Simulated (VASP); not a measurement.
# C (Fd-3m) in VASP: notebook

The runs below take C through single point, relaxation of cell and atoms, with PBE.

All numbers are computed with VASP 6.6.1; they aren't measurements. Logs are shortened: lines on timing, memory, paths and dates and some standing lists are left out, and cuts for length are marked.

### Step 1. The cell of the first run

The structure is cubic, space group Fd-3m (No. 227). The conventional cell has a = 3.642 Å, b = 3.642 Å, c = 3.642 Å, α = 90.00°, β = 90.00°, γ = 90.00°. Within 2.1 Å of C (site symmetry -43m) lie 4 C at 1.58 Å.

### Step 2. Single point, PBE (volume scaled by 1.06)

Input file INCAR:

```
PREC = Accurate ; ENCUT = 520
EDIFF = 1E-7 ; ISMEAR = -1
SIGMA = 0.05 ; LREAL = False
LASPH = True ; NELM = 80
ALGO = Normal ; ISIF = 2
LWAVE = False ; LCHARG = True
GGA = PE ; LELF = True
LVHAR = True ; NBANDS = 11
```

Input file KPOINTS:

```
Automatic mesh
0
Gamma
  13 13 13
```

Input file POSCAR:

```
C
1.0
    0.0000000000      1.8208330871      1.8208330871
    1.8208330871      0.0000000000      1.8208330871
    1.8208330871      1.8208330871      0.0000000000
C
2
Direct
    0.0000000000      0.0000000000      0.0000000000
    0.2500000000      0.2500000000      0.2500000000
```

Potentials or basis: VASP PAW PBE potentials, release 64 (C).

The run is started by

```bash
> cat potpaw_PBE.64/C/POTCAR > POTCAR
> mpirun -np 1 vasp_std > vasp.out
```

OUTCAR:

```text
PREC = Accurate
   ENCUT = 520
   EDIFF = 1E-7
   ISMEAR = -1
   LREAL = False
   LASPH = True
   NELM = 80
   ISIF = 2
   GGA = PE

 ion  position               nearest neighbor table
   1  0.000  0.000  0.000-   2 1.58   2 1.58   2 1.58   2 1.58
   2  0.250  0.250  0.250-   1 1.58   1 1.58   1 1.58   1 1.58

  LATTYP: Found a face centered cubic cell.
 ALAT       =     3.6416661742

  Lattice vectors:

 A1 = (   0.0000000000,   1.8208330871,   1.8208330871)
 A2 = (   1.8208330871,   0.0000000000,   1.8208330871)
 A3 = (   1.8208330871,   1.8208330871,   0.0000000000)

Analysis of symmetry for initial positions (statically):
=====================================================================
 Subroutine PRICEL returns:
 Original cell was already a primitive cell.

 Routine SETGRP: Setting up the symmetry group for a
 face centered cubic supercell.

 Subroutine GETGRP returns: Found 48 space group operations
 (whereof 24 operations were pure point group operations)
 out of a pool of 48 trial point group operations.

The static configuration has the point symmetry T_d .
 The point group associated with its full space group is O_h .

Analysis of symmetry for dynamics (positions and initial velocities):
=====================================================================
 Subroutine PRICEL returns:
 Original cell was already a primitive cell.

 Routine SETGRP: Setting up the symmetry group for a
 face centered cubic supercell.

 Subroutine GETGRP returns: Found 48 space group operations
 (whereof 24 operations were pure point group operations)
 out of a pool of 48 trial point group operations.

The dynamic configuration has the point symmetry T_d .
 The point group associated with its full space group is O_h .

 Subroutine INISYM returns: Found 48 space group operations
 (whereof 24 operations are pure point group operations),
 and found     1 'primitive' translations

----------------------------------------------------------------------------------------

                                     Primitive cell

  volume of cell :      12.0737

  direct lattice vectors                    reciprocal lattice vectors
     0.000000000  1.820833087  1.820833087    -0.274599579  0.274599579  0.274599579
     1.820833087  0.000000000  1.820833087     0.274599579 -0.274599579  0.274599579
     1.820833087  1.820833087  0.000000000     0.274599579  0.274599579 -0.274599579

  length of vectors
[... 78 lines left out ...]
   LSORBIT =      F    spin-orbit coupling
   LASPH  =      T    aspherical Exc in radial PAW
   ENCUT  =  520.0 eV  38.22 Ry    6.18 a.u.   4.79  4.79  4.79*2*pi/ulx,y,z
   NELM   =     80;   NELMIN=  2; NELMDL= -5     # of ELM steps
   EDIFF  = 0.1E-06   stopping-criterion for ELM
   LREAL  =      F    real-space projection
   EDIFFG = 0.1E-05   stopping-criterion for IOM
   NSW    =      0    number of steps for IOM
   IBRION =     -1    ionic relax: 0-MD 1-quasi-New 2-CG
   NFREE  =      0    steps in history (QN), initial steepest desc. (CG)
   ISIF   =      2    stress and relaxation
   ISYM   =      2    0-nonsym 1-usesym 2-fastsym
   POTIM  = 0.5000    time-step for ionic-motion
   TEBEG  =    0.0;   TEEND  =   0.0 temperature during run
   PSTRESS=    0.0 pullay stress
   NELECT =       8.0000    total number of electrons
   NUPDOWN=      -1.0000    fix difference up-down
   EMIN   =  10.00;   EMAX   =-10.00  energy-range for DOS
   EFERMI =   0.00;   METHOD = LEGACY
   ISMEAR =    -1;   SIGMA  =   0.05  broadening in eV -4-tet -1-fermi 0-gaus
   EFERMI_NEDOS =   21; number of points for ismear=-14 and -15
   IALGO  =     38    algorithm
   IMIX   =      4    mixing-type and parameters
     AMIX     =   0.40;   BMIX     =  1.00
     AMIX_MAG =   1.60;   BMIX_MAG =  1.00
  volume/ion in A,a.u.               =       6.04        40.74
  Fermi-wavevector in a.u.,A,eV,Ry     =   1.427221  2.697057 27.714537  2.036961
  Thomas-Fermi vector in A             =   2.547414
   LORBIT       =      0    0 simple, 1 ext, 2 COOP (PROOUT), +10 PAW based schemes
   GGA     = PE    functional components
[... 5 lines left out ...]
 non-spin polarized calculation
  energy-cutoff  :      520.00
  volume of cell :       12.07
 maximum number of plane-waves:       334
   NGX =  9   NGY =  9   NGZ =  9

 number of electron       8.0000002 magnetization

 Free energy of the ion-electron system (eV)
  ---------------------------------------------------
  ext. energy  EPLUGINS =         0.00000000
  ---------------------------------------------------
  free energy    TOTEN  =       -18.13851540 eV

  energy without entropy =      -18.13851540  energy(sigma->0) =      -18.13851540

 E-fermi :   9.8975     XC(G=0): -12.9399

 val. band max:        8.8483137821   @ k =   0.0000   0.0000   0.0000
 cond. band min:      12.8570381064   @ k =   0.3846   0.3846   0.0000
 fundamental gap:      4.0087243243
 Fermi energy:         9.8974549409

 k-point     1 :       0.0000    0.0000    0.0000
  band No.  band energies     occupation
      1     -11.8087      2.00000
      2       8.8483      2.00000
      3       8.8483      2.00000
      4       8.8483      2.00000
      5      14.2671      0.00000
      6      14.2671      0.00000
      7      14.2671      0.00000
      8      20.7807      0.00000
      9      27.3656      0.00000
     10      34.7108      0.00000
     11      34.7108      0.00000
[... 309 lines left out ...]
 k-point    24 :       0.4615    0.1538    0.0000
  band No.  band energies     occupation
      1      -7.0388      2.00000
      2      -1.8939      2.00000
      3       4.6132      2.00000
      4       5.1777      2.00000
      5      15.6782      0.00000
      6      18.9713      0.00000
      7      19.0085      0.00000
      8      22.1798      0.00000
      9      28.7124      0.00000
     10      31.0383      0.00000
     11      35.0444      0.00000

 [... further k-points ...]
[... 5 lines left out ...]
  --------------------------------------------------------------------------------------
  -------------------------------------------------------------------------------------
  Total       -1.6723702     -1.6723702     -1.6723702     -0.0000000      0.0000000     -0.0000000
  in kB     -221.9231418   -221.9231418   -221.9231418     -0.0000000      0.0000000     -0.0000000
  external PRESSURE =    -221.9231418 kB  Pullay stress =       0.0000000 kB

 VOLUME and BASIS-vectors are now :
 -----------------------------------------------------------------------------
  energy-cutoff  :      520.00
  volume of cell :       12.07
      direct lattice vectors                 reciprocal lattice vectors
     0.000000000  1.820833087  1.820833087    -0.274599579  0.274599579  0.274599579
     1.820833087  0.000000000  1.820833087     0.274599579 -0.274599579  0.274599579
     1.820833087  1.820833087  0.000000000     0.274599579  0.274599579 -0.274599579

 POSITION                                       TOTAL-FORCE (eV/Angst)
 -----------------------------------------------------------------------------------
      0.00000      0.00000      0.00000        -0.000000     -0.000000     -0.000000
      0.91042      0.91042      0.91042         0.000000      0.000000      0.000000
 -----------------------------------------------------------------------------------
    total drift:                                0.000000      0.000000      0.000000

  FREE ENERGIE OF THE ION-ELECTRON SYSTEM (eV)
  ---------------------------------------------------
  free  energy   TOTEN  =       -18.1385154023 eV

  energy  without entropy=      -18.1385154023  energy(sigma->0) =      -18.13851540
```

OSZICAR:

```text
N       E                     dE             d eps       ncg     rms          rms(c)
DAV:   1     0.380785507330E+00    0.38079E+00   -0.47283E+03  1872   0.712E+02
DAV:   2    -0.182562818278E+02   -0.18637E+02   -0.18021E+02  2427   0.120E+02
DAV:   3    -0.186619434636E+02   -0.40566E+00   -0.40429E+00  2168   0.138E+01
DAV:   4    -0.186627775668E+02   -0.83410E-03   -0.83409E-03  1982   0.750E-01
DAV:   5    -0.186627786218E+02   -0.10550E-05   -0.10550E-05  2142   0.257E-02    0.512E+00
DAV:   6    -0.182693356654E+02    0.39344E+00   -0.20585E-01  1911   0.315E+00    0.306E+00
DAV:   7    -0.181367910333E+02    0.13254E+00   -0.25766E-01  1986   0.357E+00    0.661E-01
DAV:   8    -0.181384486211E+02   -0.16576E-02   -0.75050E-03  1923   0.635E-01    0.417E-02
DAV:   9    -0.181384950729E+02   -0.46452E-04   -0.63221E-05  2243   0.637E-02    0.234E-02
DAV:  10    -0.181385153572E+02   -0.20284E-04   -0.16413E-05  1956   0.348E-02    0.517E-03
DAV:  11    -0.181385154023E+02   -0.45057E-07   -0.26035E-07  2256   0.449E-03
   1 F= -.18138515E+02 E0= -.18138515E+02  d E =-.246082E-11
```

stdout:

```text
POSCAR found type information on POSCAR C
 POSCAR found :  1 types and       2 ions
 scaLAPACK will be used
 LDA part: xc-table for (Slater+PW92), standard interpolation
 POSCAR, INCAR and KPOINTS ok, starting setup
 FFT: planning ... GRIDC
 FFT: planning ... GRID_SOFT
 FFT: planning ... GRID
 WAVECAR not read
 entering main loop
```

It took 14 s on 1 thread of Intel Xeon 8259CL, shared host; peak memory 0.12 GiB.

What came out:

| Quantity | Value |
| --- | --- |
| Free energy | -18.1385 eV |
| Pressure | -22.2 GPa |
| Band gap on the k mesh | 4.01 eV, indirect (least direct gap 5.42 eV) |

Caveat: the cell differs from its parent crystal (volume scaled by 1.06).

### Step 3. Relaxation of cell and atoms, PBE

This run uses another cell than the first one, of 11.12 Å³/atom, 1.843 times its volume.

Input file INCAR:

```
PREC     = Accurate       # precision mode
ENCUT    = 600            # plane-wave cutoff, eV
EDIFF    = 1E-7           # SCF threshold, eV
ISMEAR   = -1             # smearing method
SIGMA    = 0.05           # smearing width, eV
LREAL    = False          # projectors in reciprocal space
LASPH    = True           # aspherical terms in the spheres
NELM     = 100            # most SCF steps
ALGO     = Normal         # electronic algorithm
ISIF     = 3              # what is computed and relaxed
LWAVE    = False          # write WAVECAR
LCHARG   = False          # write CHGCAR
GGA      = PE             # functional
IBRION   = 2              # ionic algorithm
NSW      = 100            # ionic steps
EDIFFG   = -0.005         # ionic threshold
```

Input file KPOINTS:

```
regular mesh
0
Gamma
  13 13 13
```

Input file POSCAR:

```
C
1.0
    0.0000000000      2.2322827293      2.2322827293
    2.2322827293      0.0000000000      2.2322827293
    2.2322827293      2.2322827293      0.0000000000
C
2
Direct
    0.0000000000      0.0000000000      0.0000000000
    0.2500000000      0.2500000000      0.2500000000
```

Potentials or basis: VASP PAW PBE potentials, release 64 (C).

The run is started by

```bash
> cat potpaw_PBE.64/C/POTCAR > POTCAR
> mpirun -np 1 vasp_std > vasp.out
```

OUTCAR:

```text
PREC = Accurate
   ENCUT = 600
   EDIFF = 1E-7
   ISMEAR = -1
   LREAL = False
   LASPH = True
   NELM = 100
   ISIF = 3
   GGA = PE
   IBRION = 2
   NSW = 100
   EDIFFG = -0.005

 ion  position               nearest neighbor table
   1  0.000  0.000  0.000-   2 1.93   2 1.93   2 1.93   2 1.93
   2  0.250  0.250  0.250-   1 1.93   1 1.93   1 1.93   1 1.93

  LATTYP: Found a face centered cubic cell.
 ALAT       =     4.4645654586

  Lattice vectors:

 A1 = (   0.0000000000,   2.2322827293,   2.2322827293)
 A2 = (   2.2322827293,   0.0000000000,   2.2322827293)
 A3 = (   2.2322827293,   2.2322827293,   0.0000000000)

Analysis of symmetry for initial positions (statically):
=====================================================================
 Subroutine PRICEL returns:
 Original cell was already a primitive cell.

 Routine SETGRP: Setting up the symmetry group for a
 face centered cubic supercell.

 Subroutine GETGRP returns: Found 48 space group operations
 (whereof 24 operations were pure point group operations)
 out of a pool of 48 trial point group operations.

The static configuration has the point symmetry T_d .
 The point group associated with its full space group is O_h .

Analysis of symmetry for dynamics (positions and initial velocities):
=====================================================================
 Subroutine PRICEL returns:
 Original cell was already a primitive cell.

 Routine SETGRP: Setting up the symmetry group for a
 face centered cubic supercell.

 Subroutine GETGRP returns: Found 48 space group operations
 (whereof 24 operations were pure point group operations)
 out of a pool of 48 trial point group operations.

The dynamic configuration has the point symmetry T_d .
 The point group associated with its full space group is O_h .

 Subroutine INISYM returns: Found 48 space group operations
 (whereof 24 operations are pure point group operations),
 and found     1 'primitive' translations

----------------------------------------------------------------------------------------

                                     Primitive cell

  volume of cell :      22.2473

  direct lattice vectors                    reciprocal lattice vectors
[... 97 lines left out ...]
   PSTRESS=    0.0 pullay stress
   NELECT =       8.0000    total number of electrons
   NUPDOWN=      -1.0000    fix difference up-down
   EMIN   =  10.00;   EMAX   =-10.00  energy-range for DOS
   EFERMI =   0.00;   METHOD = LEGACY
   ISMEAR =    -1;   SIGMA  =   0.05  broadening in eV -4-tet -1-fermi 0-gaus
   EFERMI_NEDOS =   21; number of points for ismear=-14 and -15
   IALGO  =     38    algorithm
   IMIX   =      4    mixing-type and parameters
     AMIX     =   0.40;   BMIX     =  1.00
     AMIX_MAG =   1.60;   BMIX_MAG =  1.00
  volume/ion in A,a.u.               =      11.12        75.07
  Fermi-wavevector in a.u.,A,eV,Ry     =   1.164159  2.199941 18.439515  1.355266
  Thomas-Fermi vector in A             =   2.300700
   LORBIT       =      0    0 simple, 1 ext, 2 COOP (PROOUT), +10 PAW based schemes
   GGA     = PE    functional components
   LHFCALC =     F    Hartree Fock is set to
   AEXX    =    0.0000 exact exchange contribution
   IVDW    =     0    specifies the selected vdW correction
   LEPSILON=     F    determine dielectric tensor
   LRPA    =     F    only Hartree local field effects (RPA)
 conjugate gradient relaxation of ions
 non-spin polarized calculation
  energy-cutoff  :      600.00
  volume of cell :       22.25
 maximum number of plane-waves:       753
 NGX is ok and might be reduce to    28
   NGX = 13   NGY = 13   NGZ = 13

--------------------------------------- Ionic step        1  -------------------------------------------

 number of electron       8.0000000 magnetization

 Free energy of the ion-electron system (eV)
  ---------------------------------------------------
  ext. energy  EPLUGINS =         0.00000000
  ---------------------------------------------------
  free energy    TOTEN  =       -13.70488946 eV

  energy without entropy =      -13.70488945  energy(sigma->0) =      -13.70488945

 E-fermi :   2.9536     XC(G=0): -10.0994

 val. band max:        2.1859371252   @ k =   0.0000   0.0000   0.0000
 cond. band min:       3.6380459955   @ k =   0.0000   0.0000   0.0000
 fundamental gap:      1.4521088703
 Fermi energy:         2.9535941294

 k-point     1 :       0.0000    0.0000    0.0000
  band No.  band energies     occupation
      1     -12.2215      2.00000
      2       2.1859      2.00000
      3       2.1859      2.00000
      4       2.1859      2.00000
      5       3.6380      0.00000
      6       5.9794      0.00000
      7       5.9794      0.00000
      8       5.9794      0.00000
[... 432 lines left out ...]
--------------------------------------- Ionic step        6  -------------------------------------------

 number of electron       8.0000000 magnetization

 Free energy of the ion-electron system (eV)
  ---------------------------------------------------
  ext. energy  EPLUGINS =         0.00000000
  ---------------------------------------------------
  free energy    TOTEN  =       -18.21068845 eV

  energy without entropy =      -18.21068845  energy(sigma->0) =      -18.21068845

 E-fermi :  10.5912     XC(G=0): -13.2267

 val. band max:        9.6554454371   @ k =   0.0000   0.0000   0.0000
 cond. band min:      13.7893784599   @ k =   0.3846   0.3846   0.0000
 fundamental gap:      4.1339330229
 Fermi energy:        10.5912259855

 k-point     1 :       0.0000    0.0000    0.0000
  band No.  band energies     occupation
      1     -11.7541      2.00000
      2       9.6554      2.00000
      3       9.6554      2.00000
      4       9.6554      2.00000
      5      15.2337      0.00000
      6      15.2337      0.00000
      7      15.2337      0.00000
      8      22.8790      0.00000
[... 282 lines left out ...]
  FREE ENERGIE OF THE ION-ELECTRON SYSTEM (eV)
  ---------------------------------------------------
  free  energy   TOTEN  =       -18.2106884537 eV

  energy  without entropy=      -18.2106884537  energy(sigma->0) =      -18.21068845

 reached required accuracy - stopping structural energy minimisation
```

OSZICAR:

```text
N       E                     dE             d eps       ncg     rms          rms(c)
DAV:   1     0.669043052814E+01    0.66904E+01   -0.44853E+03  1344   0.101E+03
DAV:   2    -0.133637096606E+02   -0.20054E+02   -0.19352E+02  2392   0.105E+02
DAV:   3    -0.136950241478E+02   -0.33131E+00   -0.33131E+00  1440   0.170E+01
DAV:   4    -0.136963152440E+02   -0.12911E-02   -0.12911E-02  1720   0.116E+00
[... 43 lines left out ...]
DAV:   1    -0.182116694246E+02   -0.42964E-02   -0.67307E-02  1640   0.273E+00    0.235E-01
DAV:   2    -0.182109709349E+02    0.69849E-03   -0.56469E-04  1480   0.238E-01    0.122E-01
DAV:   3    -0.182106891884E+02    0.28175E-03   -0.57656E-04  1480   0.191E-01    0.191E-02
DAV:   4    -0.182106884891E+02    0.69931E-06   -0.11570E-06  1344   0.160E-02    0.124E-02
DAV:   5    -0.182106884537E+02    0.35449E-07   -0.18373E-07  1632   0.651E-03
   6 F= -.18210688E+02 E0= -.18210688E+02  d E =-.244143E-02
```

CONTCAR:

```text
C
   1.00000000000000
     0.0000000000000000    1.7861960589822286    1.7861960589822288
     1.7861960589822288    0.0000000000000000    1.7861960589822288
     1.7861960589822288    1.7861960589822286    0.0000000000000000
  C
     2
Direct
     1.0000000000000000    1.0000000000000000    0.0000000000000000
     0.2500000000000000    0.2500000000000000    0.2500000000000000

  0.00000000E+00  0.00000000E+00  0.00000000E+00
  0.00000000E+00  0.00000000E+00  0.00000000E+00
```

Wall time 1.9 min (1 thread of Intel Xeon 8259CL, shared host); peak memory 0.16 GiB.

What came out:

* Free energy: -18.2107 eV
* Relaxed volume: 5.70 Å³/atom
* Relaxed cell: a = 2.526 Å, b = 2.526 Å, c = 2.526 Å, α = 60.00°, β = 60.00°, γ = 60.00°
* Space group after relaxing (to 0.05 Å): Fd-3m (No. 227)
* Energy gained by relaxing: 2252.9 meV/atom
* Ionic steps: 6
* Pressure after relaxing: 0.0 GPa
* Band gap on the k mesh: 4.13 eV, indirect (least direct gap 5.58 eV)

Step by step:
```csv
step,energy change (eV),largest force (eV/Å),pressure (GPa),volume (Å³)
1,0.0000,0.0000,-73.16,22.25
2,-3.9879,0.0000,104.06,9.57
3,-4.5057,0.0000,-1.03,11.43
4,-4.5034,0.0000,5.57,11.26
5,-4.5025,0.0000,-6.21,11.57
6,-4.5058,0.0000,-0.01,11.40
```

Final structure:
```yaml
crystal:
  lattice:
    - [0.00000, 1.78620, 1.78620]
    - [1.78620, 0.00000, 1.78620]
    - [1.78620, 1.78620, 0.00000]
  atoms:
    - { symbol: C, position: [0.00000, 0.00000, 0.00000] }
    - { symbol: C, position: [0.25000, 0.25000, 0.25000] }
```

Levels at points of the mesh, in eV from the valence-band top:
| k point | band 1 | band 2 | band 3 | band 4 | band 5 | band 6 | band 7 | band 8 |
| --- | --- | --- | --- | --- | --- | --- | --- | --- |
| (0.00, 0.00, 0.00) | -21.41 | 0.00 | 0.00 | 0.00 | 5.58 | 5.58 | 5.58 | 13.22 |

Caveat: the volume moved by over 15 % at a fixed basis, so the end points are rough. A k mesh can miss the band edges.
